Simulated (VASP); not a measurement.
A run of VASP 6.6.1:

Contents of POSCAR:

```
ScCu
1.0
    3.3129800000      0.0000000000      0.0000000000
    0.0000000000      3.2560000000      0.0000000000
    0.0000000000      0.0000000000      3.2560000000
Sc Cu
1 1
Direct
    0.5000000000      0.5000000000      0.5000000000
    0.0000000000      0.0000000000      0.0000000000
```

The input INCAR.step1:

```
ALGO = Normal
EDIFF = 1E-4
ENCUT = 520
GGA = PE
ISMEAR = 0
LASPH = T
LCHARG = F
LREAL = F
LWAVE = T
NBANDS = 18
NELM = 100
PREC = Accurate
SIGMA = 0.15
```

File INCAR.step2:

```
ALGO = Normal
EDIFF = 1E-6
ENCUT = 520
ISIF = 2
ISMEAR = 0
ISTART = 1
LASPH = T
LCHARG = F
LMIXTAU = T
LREAL = F
LWAVE = F
METAGGA = R2SCAN
NBANDS = 18
NELM = 100
PREC = Accurate
SIGMA = 0.15
```

File KPOINTS:

```
k-points
0
Gamma
  14 14 14
```

Potentials or basis: VASP PAW PBE potentials, release 64 (Sc_sv, Cu).

Launch:

```bash
$ cat potpaw_PBE.64/Sc_sv/POTCAR potpaw_PBE.64/Cu/POTCAR > POTCAR
$ cp INCAR.step1 INCAR
$ mpirun -np 1 vasp_std > vasp.out
$ cp INCAR.step2 INCAR
$ mpirun -np 1 vasp_std > vasp.out
```

Hardware: 1 thread of AMD EPYC 9R45 96-Core Processor (Zen 5), with other jobs on the host.

Task: Estimate the wall time of this run.

Result: Wall time 4.6 min on 1 thread of AMD EPYC 9R45 96-Core Processor (Zen 5) (shared host), peak memory 0.28 GiB. Counts: k points 288.
